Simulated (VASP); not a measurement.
Here is a VASP 6.6.1 calculation.

Contents of INCAR:

```
  ALGO = Normal
  EDIFF = 1E-6
  ENCUT = 600
  GGA = PE
  GGA_COMPAT = False
  ISIF = 2
  ISMEAR = 0
  LASPH = True
  LCHARG = True
  LELF = True
  LREAL = False
  LVHAR = True
  LWAVE = False
  NBANDS = 18
  NELM = 120
  PREC = Accurate
  SIGMA = 0.2
```

Contents of KPOINTS:

```
k-points
0
Gamma
  7 7 3
```

Contents of POSCAR:

```
SnC2
1.0
    4.0083105855      0.0000000000      0.0000000000
   -2.0041552928      3.4712987933      0.0000000000
    0.0000000000      0.0000000000      5.4389907975
Sn C
1 2
Direct
    0.0000000000      0.0000000000      0.0000000000
    0.3333333333      0.6666666667      0.0000000000
    0.6666666667      0.3333333333      0.0000000000
```

Potentials or basis: VASP PAW PBE potentials, release 64 (Sn_d, C).

The run is started by

```console
$ cat potpaw_PBE.64/Sn_d/POTCAR potpaw_PBE.64/C/POTCAR > POTCAR
$ mpirun -np 1 vasp_std > vasp.out
```

Task: What does it give for the pressure?

Result: 0.3 GPa.

Task: Estimate the band gap on the k mesh.

Result: Zero (bands 11 and 12 overlap by 1.52 eV).

Stress tensor (GPa, compression positive):
```
 0.43  0.00  0.00
 0.00  0.43  0.00
 0.00  0.00 -0.06
```

Caveat: the k points lie up to 0.39 Å⁻¹ apart, too coarse for converged energies and pressures of a metal; spin-orbit coupling is left out, which moves the levels of the heavy elements.

Timing: the PBE single point behind this (3 atoms in its input) needed 15 s of wall time on one MPI rank of Intel Xeon 8481C. The host was shared, so the time is rough.
